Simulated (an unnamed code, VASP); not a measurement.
TiH in VASP and in the unnamed code

INCAR

```
SYSTEM = TiH
PREC     = Accurate       ! precision mode
ENCUT    = 500            ! plane-wave cutoff, eV
EDIFF    = 1E-6           ! SCF threshold, eV
ISMEAR   = 1              ! smearing method
SIGMA    = 0.1            ! smearing width, eV
LREAL    = .FALSE.        ! projectors in reciprocal space
LASPH    = .TRUE.         ! aspherical terms in the spheres
NELM     = 120            ! most SCF steps
ALGO     = Normal         ! electronic algorithm
ISIF     = 2              ! what is computed and relaxed
LWAVE    = .FALSE.        ! write WAVECAR
LCHARG   = .TRUE.         ! write CHGCAR
GGA      = PS             ! functional
LELF     = .TRUE.         ! ELF
LVHAR    = .TRUE.       
NBANDS   = 21             ! bands
GGA_COMPAT= .FALSE.
```

File KPOINTS:

```
Automatic mesh
0
G
  5 5 4
  0 0 0
```

POSCAR

```
TiH
1.0
    2.9474900000      0.0000000000      0.0000000000
    0.0000000000      2.9474900000      0.0000000000
    0.0000000000      0.0000000000      4.5681400000
Ti H
2 2
Direct
    0.5308100000      0.0181700000      0.4781000000
    0.9962100000      0.5131300000      0.0159000000
    0.0089300000      0.9767900000      0.2512800000
    0.0058400000      0.9969000000      0.7335500000
```

Input for the unnamed code:

```yaml
crystal:
  lattice:
    - [2.94749, 0.0, 0.0]
    - [0.0, 2.94749, 0.0]
    - [0.0, 0.0, 4.56814]
  atoms:
    - { symbol: Ti, position: [0.53081, 0.01817, 0.4781] }
    - { symbol: Ti, position: [0.99621, 0.51313, 0.0159] }
    - { symbol: H, position: [0.00893, 0.97679, 0.25128] }
    - { symbol: H, position: [0.00584, 0.9969, 0.73355] }
basis:
  ecutwfc: 540.0
  xc_grid: 2
kpoints:
  mp_grid:
    grid: [5, 5, 4]
hamiltonian:
  xc: pbesol
scf:
  convergence:
    dr2_threshold: 1.0e-09
  occupations:
    method: methfessel_paxton
    width: 0.1
output:
  forces: true
  stress: true
```

Alike in both runs: task single point; functional PBEsol; k mesh 5 × 5 × 4; occupations methfessel-paxton of order 1, width 0.1 eV; no spin polarisation.

|  | VASP | unnamed code |
| --- | --- | --- |
| version | VASP 6.6.1 | unnamed code |
| potentials or method | VASP PAW PBE potentials, release 64 (Ti_sv, H), cutoff 500 eV | plane waves, PAW |
| valence electrons in the cell | 26 | 26 |

|  | VASP | unnamed code | unnamed code less VASP |
| --- | --- | --- | --- |
| pressure (GPa) | -1.7 | -1.6 | +0.15 |
| traceless stress, the component that is largest in VASP (GPa) | 2.54 | 2.54 | -0.005 |
| rms of the force components (eV/Å) | 0.642 | 0.643 | +0.0003 |

VASP's potentials were made for PBE, not for PBEsol. Atom by atom the forces differ by 0.001 eV/Å (rms over components). The unnamed code's warnings: stress scf threshold loose.

The k mesh is coarse, so the values compare programs but aren't converged.
